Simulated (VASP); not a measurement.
# Al3Co4 in VASP: single point with PBEsol

Aim: the single point of Al3Co4 with PBEsol.

All numbers are computed with VASP 6.6.1; they aren't measurements. Logs are shortened: lines on timing, memory, paths and dates and some standing lists are left out, and cuts for length are marked.

## Step 1: The cell of the first run

The cell holds a slab with vacuum, 7 atoms: a = 2.823 Å, b = 2.823 Å, c = 25.468 Å, α = 90.00°, β = 90.00°, γ = 90.00°.

## Step 2: Single point, PBEsol

Contents of INCAR:

```
SYSTEM = Al3Co4
PREC = Accurate
ENCUT = 520
EDIFF = 1E-7
ISMEAR = 0
SIGMA = 0.1
LREAL = .FALSE.
LASPH = .TRUE.
NELM = 80
ALGO = Normal
ISIF = 2
LWAVE = .FALSE.
LCHARG = .FALSE.
LDIPOL = .TRUE.
IDIPOL = 3
DIPOL = 0.5 0.5 0.499
GGA = PS
NBANDS = 32
```

Contents of KPOINTS:

```
regular mesh
0
G
  10 10 1
  0 0 0
```

Contents of POSCAR:

```
Al3Co4
1.0
    2.8225855360      0.0000000000      0.0000000000
    0.0000000000      2.8225855360      0.0000000000
    0.0000000000      0.0000000000     25.4677566081
Co Al
4 3
Direct
    0.5000000000      0.5000000000      0.3337553492
    0.5000000000      0.5000000000      0.4445851164
    0.5000000000      0.5000000000      0.5542319401
    0.5000000000      0.5000000000      0.6612680112
    0.0000000000      0.0000000000      0.3891702328
    0.0000000000      0.0000000000      0.4998617538
    0.0000000000      0.0000000000      0.6117163893
```

Potentials or basis: VASP PAW PBE potentials, release 64 (Co, Al).

On the command line:

```
$ cat potpaw_PBE.64/Co/POTCAR potpaw_PBE.64/Al/POTCAR > POTCAR
$ mpirun -np 1 vasp_std > vasp.out
```

OUTCAR:

```text
SYSTEM = Al3Co4
   PREC = Accurate
   ENCUT = 520
   EDIFF = 1E-7
   ISMEAR = 0
   LREAL = .FALSE.
   LASPH = .TRUE.
   NELM = 80
   ISIF = 2
   GGA = PS

 ion  position               nearest neighbor table
   1  0.500  0.500  0.334-   5 2.44   5 2.44   5 2.44   5 2.44   2 2.82
   2  0.500  0.500  0.445-   6 2.44   6 2.44   6 2.44   6 2.44   5 2.44   5 2.44   5 2.44   5 2.44
                             3 2.79   1 2.82
   3  0.500  0.500  0.554-   6 2.43   6 2.43   6 2.43   6 2.43   7 2.48   7 2.48   7 2.48   7 2.48
                             4 2.73   2 2.79
   4  0.500  0.500  0.661-   7 2.36   7 2.36   7 2.36   7 2.36   3 2.73
   5  0.000  0.000  0.389-   1 2.44   2 2.44   1 2.44   2 2.44   1 2.44   2 2.44   1 2.44   2 2.44
                             6 2.82
   6  0.000  0.000  0.500-   3 2.43   3 2.43   3 2.43   3 2.43   2 2.44   2 2.44   2 2.44   2 2.44
                             5 2.82   7 2.85
   7  0.000  0.000  0.612-   4 2.36   4 2.36   4 2.36   4 2.36   3 2.48   3 2.48   3 2.48   3 2.48
                             6 2.85

  LATTYP: Found a simple tetragonal cell.
 ALAT       =     2.8225855360
 C/A-ratio  =     9.0228467068

  Lattice vectors:

 A1 = (   2.8225855360,   0.0000000000,   0.0000000000)
 A2 = (   0.0000000000,   2.8225855360,   0.0000000000)
 A3 = (   0.0000000000,   0.0000000000,  25.4677566081)

Analysis of symmetry for initial positions (statically):
=====================================================================
 Subroutine PRICEL returns:
 Original cell was already a primitive cell.

 Routine SETGRP: Setting up the symmetry group for a
 simple tetragonal supercell.

 Subroutine GETGRP returns: Found  8 space group operations
 (whereof  8 operations were pure point group operations)
 out of a pool of 16 trial point group operations.

The static configuration has the point symmetry C_4v.

Analysis of symmetry for dynamics (positions and initial velocities):
=====================================================================
 Subroutine PRICEL returns:
 Original cell was already a primitive cell.

 Routine SETGRP: Setting up the symmetry group for a
 simple tetragonal supercell.

 Subroutine GETGRP returns: Found  8 space group operations
 (whereof  8 operations were pure point group operations)
 out of a pool of 16 trial point group operations.

The dynamic configuration has the point symmetry C_4v.

 Subroutine INISYM returns: Found  8 space group operations
 (whereof  8 operations are pure point group operations),
 and found     1 'primitive' translations

[... 111 lines left out ...]
   NELECT =      45.0000    total number of electrons
   NUPDOWN=      -1.0000    fix difference up-down
   EMIN   =  10.00;   EMAX   =-10.00  energy-range for DOS
   EFERMI =   0.00;   METHOD = LEGACY
   ISMEAR =     0;   SIGMA  =   0.10  broadening in eV -4-tet -1-fermi 0-gaus
   EFERMI_NEDOS =   21; number of points for ismear=-14 and -15
   IALGO  =     38    algorithm
   IMIX   =      4    mixing-type and parameters
     AMIX     =   0.40;   BMIX     =  1.00
     AMIX_MAG =   1.60;   BMIX_MAG =  1.00
  volume/ion in A,a.u.               =      28.99       195.61
  Fermi-wavevector in a.u.,A,eV,Ry     =   0.990948  1.872619 13.360611  0.981977
  Thomas-Fermi vector in A             =   2.122654
   LORBIT       =      0    0 simple, 1 ext, 2 COOP (PROOUT), +10 PAW based schemes
   GGA     = PS    functional components
   LHFCALC =     F    Hartree Fock is set to
   AEXX    =    0.0000 exact exchange contribution
   IVDW    =     0    specifies the selected vdW correction
   LEPSILON=     F    determine dielectric tensor
   LRPA    =     F    only Hartree local field effects (RPA)
 non-spin polarized calculation
 Gauss-broadening in eV      SIGMA  =   0.10
  energy-cutoff  :      520.00
  volume of cell :      202.90
 maximum number of plane-waves:      5512
 NGX is ok and might be reduce to    24
   NGX = 11   NGY = 11   NGZ = 95

 dipolmoment           0.000000      0.000000      0.009687 electrons x Angstroem

 number of electron      44.9999977 magnetization

 dipolmoment           0.000000      0.000000     -0.002855 electrons x Angstroem

 Free energy of the ion-electron system (eV)
  ---------------------------------------------------
  ext. energy  EPLUGINS =         0.00000000
  ---------------------------------------------------
  free energy    TOTEN  =       -43.12036382 eV

  energy without entropy =      -43.07439784  energy(sigma->0) =      -43.09738083

 E-fermi :   1.3167     XC(G=0):  -5.7230

 val. band max:        1.3118736027   @ k =   0.1000   0.0000   0.0000
 cond. band min:       1.3216829195   @ k =   0.5000   0.3000   0.0000
 fundamental gap:      0.0098093168
 Fermi energy:         1.3166627570

 k-point     1 :       0.0000    0.0000    0.0000
  band No.  band energies     occupation
      1      -9.3976      2.00000
      2      -8.2428      2.00000
      3      -6.5939      2.00000
      4      -4.4920      2.00000
      5      -2.5080      2.00000
      6      -1.5354      2.00000
[... 724 lines left out ...]
     31       4.7392      0.00000
     32       5.2698      0.00000

------------------------ aborting loop because EDIFF is reached ----------------------------------------

 vacuum level on the upper side and lower side of the slab       (xc-potential included)        -0.128        -0.013

  FORCE on cell =-STRESS in cart. coord.  units (eV):
  Direction    XX          YY          ZZ          XY          YZ          ZX
  --------------------------------------------------------------------------------------
  -------------------------------------------------------------------------------------
  Total       -3.2028075     -3.2028075     -0.6673433      0.0000000      0.0000000      0.0000000
  in kB      -25.2904468    -25.2904468     -5.2695671      0.0000000      0.0000000      0.0000000
  external PRESSURE =     -18.6168202 kB  Pullay stress =       0.0000000 kB

 VOLUME and BASIS-vectors are now :
 -----------------------------------------------------------------------------
  energy-cutoff  :      520.00
  volume of cell :      202.90
      direct lattice vectors                 reciprocal lattice vectors
     2.822585536  0.000000000  0.000000000     0.354285100  0.000000000  0.000000000
     0.000000000  2.822585536  0.000000000     0.000000000  0.354285100  0.000000000
     0.000000000  0.000000000 25.467756608     0.000000000  0.000000000  0.039265335

 POSITION                                       TOTAL-FORCE (eV/Angst)
 -----------------------------------------------------------------------------------
      1.41129      1.41129      8.50000        -0.000000     -0.000000      0.726737
      1.41129      1.41129     11.32259        -0.000000     -0.000000      0.137530
      1.41129      1.41129     14.11504        -0.000000      0.000000      0.012881
      1.41129      1.41129     16.84101        -0.000000      0.000000      0.050365
      0.00000      0.00000      9.91129        -0.000000      0.000000     -0.875437
      0.00000      0.00000     12.73036        -0.000000      0.000000     -0.019573
      0.00000      0.00000     15.57904         0.000000      0.000000     -0.032502
 -----------------------------------------------------------------------------------
    total drift:                                0.000000     -0.000000     -0.001187

  FREE ENERGIE OF THE ION-ELECTRON SYSTEM (eV)
  ---------------------------------------------------
  free  energy   TOTEN  =       -43.1203638210 eV

  energy  without entropy=      -43.0743978389  energy(sigma->0) =      -43.09738083

 vacuum level on the upper side and lower side of the slab         5.728         5.811
```

OSZICAR:

```text
N       E                     dE             d eps       ncg     rms          rms(c)
DAV:   1     0.305451279140E+03    0.30545E+03   -0.18118E+04  1344   0.128E+03
DAV:   2    -0.308931361256E+02   -0.33634E+03   -0.32036E+03  1392   0.306E+02
DAV:   3    -0.515398794569E+02   -0.20647E+02   -0.19948E+02  1632   0.109E+02
[... 35 lines left out ...]
DAV:  39    -0.431203623037E+02   -0.74839E-06   -0.39757E-08  1032   0.182E-03    0.198E-03
DAV:  40    -0.431203630744E+02   -0.77070E-06   -0.40512E-08  1016   0.136E-03    0.134E-03
DAV:  41    -0.431203634482E+02   -0.37379E-06   -0.17419E-08  1008   0.119E-03    0.713E-04
DAV:  42    -0.431203637629E+02   -0.31474E-06   -0.17636E-08   944   0.900E-04    0.310E-04
DAV:  43    -0.431203638210E+02   -0.58064E-07   -0.36852E-09   984   0.388E-04
   1 F= -.43120364E+02 E0= -.43097381E+02  d E =-.459660E-01
```

Run time: 3.9 min. Hardware: 1 thread of Intel Xeon 6975P-C (Granite Rapids), shared host; peak memory 0.37 GiB.

What came out:

```
Free energy            : -43.1204 eV
Largest force          : 0.875 eV/Å
Band gap on the k mesh : zero (an odd number of electrons rules out a gap without spin polarisation)
```

Forces on the atoms (eV/Å):
```
Co   0.000  0.000  0.727
Co   0.000  0.000  0.138
Co   0.000  0.000  0.013
Co   0.000  0.000  0.050
Al   0.000  0.000 -0.875
Al   0.000  0.000 -0.020
Al   0.000  0.000 -0.033
```

Caveat: the PAW data sets were made with another functional, which shifts forces and pressure a little; the run has no spin polarisation. Spin polarisation is off, so any magnetic state and its effect on volume and gap are missing.
